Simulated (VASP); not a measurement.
Runs of VASP 6.6.1 on Bi. The structure is that of space group R-3m (No. 166), or close to it. The cells are those of the table. 

```csv
cell,further INCAR settings,gap on the mesh (eV),pressure (GPa),largest force (eV/Å)
"a = 4.833 Å, angles 55.1°, 2 atoms",ALGO = Fast; EDIFF = 1e-06; NBANDS = 22,none,-0.4,0.05
"a = 4.678 Å, angles 59.0°, 2 atoms",ALGO = Fast; EDIFF = 1e-06; NBANDS = 22,none,-0.9,0.18
"a = 4.921 Å, angles 53.2°, 2 atoms",ALGO = Fast; EDIFF = 1e-07; NBANDS = 22,none,-0.3,0.03
"a = 4.612 Å, angles 60.9°, 2 atoms",ALGO = Fast; EDIFF = 1e-07; NBANDS = 22,none,-1.2,0.22
"a = 4.502 Å, angles 64.4°, 2 atoms",ALGO = Fast; EDIFF = 1e-07; NBANDS = 22,none,(a),0.26
"a = 5.103 Å, angles 49.6°, 2 atoms",ALGO = Fast; EDIFF = 1e-07; NBANDS = 22,none,-0.3,0.14
```

Alike in all rows: task single point; level PBEsol; potentials or basis VASP PAW PBE potentials, release 64 (Bi_d); no spin polarisation; k mesh 12 × 12 × 12; cutoff (eV) 520; smearing gaussian 0.15 eV.

**Question.** Fill in the values left out.

**Answer.** (a) -1.6.

Caveats: the PAW data sets were made with another functional, which shifts forces and pressure a little; spin-orbit coupling is left out, which moves the levels of the heavy elements.

A k mesh can miss the band edges, and the runs leave out spin-orbit coupling on Bi.

A gap of «none» marks levels without a gap at the run's occupations.

Cost: 6 timed runs behind this (PBEsol single point; inputs of 2 atoms) took 1.9 to 5.5 min of wall time each (median 2.2 min), on one MPI rank of Intel Xeon 6975P-C (Granite Rapids). Launch command: `mpirun -np 1 vasp_std > vasp.out`. The hosts were shared, so the times are rough.
